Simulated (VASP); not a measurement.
Here is a VASP 6.6.1 calculation.

Contents of POSCAR:

```
Cr
1.0
    0.0000000000      2.4538519030      2.4538519030
    2.4538519030      0.0000000000      2.4538519030
    2.4538519030      2.4538519030      0.0000000000
Cr
2
Direct
    1.0000000000      0.0000000000      0.0000000000
    0.5000000000      0.5000000000      0.5000000000
```

The input INCAR.step1:

```
  PREC = Accurate
  ENCUT = 550
  ISMEAR = -1
  SIGMA = 0.05
  LREAL = F
  LASPH = T
  NELM = 200
  ISPIN = 2
  MAGMOM = 3.171 -3.171
  LMAXMIX = 4
  NBANDS = 23
  GGA = PE
  ALGO = Normal
  EDIFF = 1E-5
  LWAVE = T
  LCHARG = F
  GGA_COMPAT = F
```

INCAR.step2

```
  PREC = Accurate
  ENCUT = 550
  EDIFF = 1E-6
  ISMEAR = -1
  SIGMA = 0.05
  LREAL = F
  LASPH = T
  NELM = 200
  ALGO = Normal
  ISIF = 2
  LWAVE = F
  LCHARG = T
  ISPIN = 2
  MAGMOM = 3.171 -3.171
  LORBIT = 11
  LMAXMIX = 4
  METAGGA = R2SCAN
  LMIXTAU = T
  LELF = T
  LVHAR = T
  NBANDS = 23
  ISTART = 1
  GGA_COMPAT = F
```

File KPOINTS:

```
Automatic mesh
0
Gamma
  12 12 12
```

Potentials or basis: VASP PAW PBE potentials, release 64 (Cr_pv).

Run with:

```console
$ cat potpaw_PBE.64/Cr_pv/POTCAR > POTCAR
$ cp INCAR.step1 INCAR
$ mpirun -np 1 vasp_std > vasp.out
$ cp INCAR.step2 INCAR
$ mpirun -np 1 vasp_std > vasp.out
```

**Question.** Estimate the pressure.

**Answer.** 5.5 GPa.

**Question.** What does it give for the site moments?

**Answer.** Cr +3.21, -3.21 μB.

Caveat: the cell stands under pressure; the antiferromagnetic order is the one typed at the start, and another may lie lower; the PAW data sets were made with another functional, which shifts forces and pressure a little.

Timing: the r2SCAN single point behind this (2 atoms in its input) took 7.1 min of wall time on one MPI rank of AMD EPYC 7R13 (Zen 3). The host was shared, so the time is rough.
